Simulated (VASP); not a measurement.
Set up this calculation in VASP 6.6.1, as the native input.

```
Task                   : single point
Functional             : PBE
Potentials or basis    : VASP PAW PBE potentials, release 64 (Ga_d, S)
Cutoff                 : 500 eV
k mesh                 : 4 × 4 × 4
Occupations            : gaussian, width 0.2 eV
Spin                   : no spin polarisation
Dipole correction      : no
Further INCAR settings : ALGO = Normal; EDIFF = 1e-06; NBANDS = 30
```

The structure of GaS5 lies in POSCAR:

```
GaS5
1.0
   -3.0906515127      3.0906515127      3.8116866524
    3.0906515127     -3.0906515127      3.8116866524
    3.0906515127      3.0906515127     -3.8116866524
Ga S
1 5
Direct
    0.4616903699      0.4616903699      0.0000000000
    0.2260874502      0.4896111573      0.2635237071
    0.2260874502     -0.0374362569      0.7364762929
    0.4896111573      0.2260874502      0.2635237071
   -0.0374362569      0.2260874502      0.7364762929
    0.7419198793      0.7419198793      0.0000000000
```

The cell was generated, and may not be a known phase.

The input as run:

INCAR

```
SYSTEM = GaS5
ALGO = Normal
EDIFF = 1E-6
ENCUT = 500
GGA = PE
GGA_COMPAT = .FALSE.
ISIF = 2
ISMEAR = 0
LASPH = .TRUE.
LCHARG = .FALSE.
LREAL = .FALSE.
LWAVE = .FALSE.
NBANDS = 30
NELM = 120
PREC = Accurate
SIGMA = 0.2
```

KPOINTS

```
k-points
0
G
  4 4 4
  0 0 0
```

Potentials or basis: VASP PAW PBE potentials, release 64 (Ga_d, S).

Launch:

```console
$ cat potpaw_PBE.64/Ga_d/POTCAR potpaw_PBE.64/S/POTCAR > POTCAR
$ mpirun -np 1 vasp_std > vasp.out
```

Results of the run:

* Pressure: 0.0 GPa
* Largest force: 0.125 eV/Å
* Band gap on the k mesh: zero (an odd number of electrons rules out a gap without spin polarisation)

Caveat: an odd number of electrons without spin polarisation forces a metal; a magnetic or distorted state may lie lower.

Run time: 46 s on 1 thread of Intel Xeon 8481C, with other jobs on the host, peak memory 0.27 GiB.
